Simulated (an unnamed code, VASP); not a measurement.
# Li3HS in VASP and in the unnamed code

```
CELL_PARAMETERS angstrom
3.79245 0.00000 0.00000
0.00000 3.79245 0.00000
0.00000 0.00000 3.79245
ATOMIC_POSITIONS crystal
S 0.50000 0.50000 0.50000
H 0.00000 0.00000 0.00000
Li 0.50000 0.00000 0.00000
Li 0.00000 0.50000 0.00000
Li 0.00000 0.00000 0.50000
```

Alike in both runs: functional r2SCAN; k mesh 6 × 6 × 6; occupations gaussian, width 0.02 eV; no spin polarisation.

The unnamed code relaxed the structure, and its values are those at the end. VASP's run is a single point on that final structure, the one shown.

|  | VASP | unnamed code |
| --- | --- | --- |
| version | VASP 6.6.1 | unnamed code |
| potentials or method | VASP PAW PBE potentials, release 64 (S, H, Li_sv) | scalar-relativistic, plane waves, PAW |
| plane-wave cutoff (eV) | 520 | 500 |
| valence electrons in the cell | 16 | 16 |

|  | VASP | unnamed code | unnamed code less VASP |
| --- | --- | --- | --- |
| gap on the k mesh at the Fermi level (eV) | 5.03 | 4.93 | -0.101 |
| least direct gap on the mesh (eV) | 5.48 | 5.38 | -0.103 |

VASP's potentials were made for PBE, not for r2SCAN.

Noted on VASP's run: the cutoff is under 1.25 times that of the potentials, so the pressure is a little rough.

Run times:

- unnamed code: 5.1 s of wall time on 1 thread of an Intel Xeon 6975P-C (Granite Rapids), started by `dft run input.yaml --threads 1 --pin off --max-ram 2560MiB --backend cpu --events-out ev --progress --plain --runs-dir out`.

Each time is that of a single run on a shared host, so it is rough. The unnamed code's time covers its whole relaxation, of 4 steps. The unnamed code was a development build.
